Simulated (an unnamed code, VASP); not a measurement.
# Two plane-wave programs on GaAs

File INCAR:

```
SYSTEM = GaAs
PREC = Accurate
ENCUT = 500
EDIFF = 1E-6
ISMEAR = 0
SIGMA = 0.1
LREAL = .False.
LASPH = .True.
NELM = 120
ALGO = Normal
ISIF = 2
LWAVE = .False.
LCHARG = .False.
GGA = PS
NBANDS = 16
GGA_COMPAT = .False.
```

The input KPOINTS:

```
Automatic mesh
0
Gamma
  6 6 6
  0 0 0
```

File POSCAR:

```
GaAs
1.0
    0.0000000000      2.8697120256      2.8697120256
    2.8697120256      0.0000000000      2.8697120256
    2.8697120256      2.8697120256      0.0000000000
Ga As
1 1
Direct
    0.2500000000      0.2500000000      0.2500000000
    0.0000000000      0.0000000000      0.0000000000
```

Input for the unnamed code:

```yaml
crystal:
  lattice:
    - [0.0, 2.8697120256, 2.8697120256]
    - [2.8697120256, 0.0, 2.8697120256]
    - [2.8697120256, 2.8697120256, 0.0]
  atoms:
    - { symbol: Ga, position: [0.25, 0.25, 0.25] }
    - { symbol: As, position: [0.0, 0.0, 0.0] }
basis:
  ecutwfc: 420
kpoints:
  mp_grid: { grid: [6, 6, 6] }
hamiltonian:
  xc: pbesol
scf:
  occupations: { method: gaussian, width: 0.1 }
output:
  forces: true
  stress: true
  eigenvalues: true
```

Alike in both runs: task single point; functional PBEsol; k mesh 6 × 6 × 6; occupations gaussian, width 0.1 eV; no spin polarisation.

|  | VASP | unnamed code |
| --- | --- | --- |
| version | VASP 6.6.1 | unnamed code |
| potentials or method | VASP PAW PBE potentials, release 64 (Ga_d, As), cutoff 500 eV | scalar-relativistic, plane waves, PAW |
| valence electrons in the cell | 18 | 28 |

|  | VASP | unnamed code | unnamed code less VASP |
| --- | --- | --- | --- |
| gap on the k mesh at the Fermi level (eV) | 0.12 | 0.11 | -0.012 |
| least direct gap on the mesh (eV) | 0.12 | 0.11 | -0.012 |
| pressure (GPa) | -2.5 | -2.6 | -0.11 |

VASP's potentials were made for PBE, not for PBEsol. The functional is the same, so the differences come from potentials, cutoffs and numerics. VASP's potentials hold 18 valence electrons a cell and the unnamed code's 28, so a difference there can come from the potentials and not from the codes.
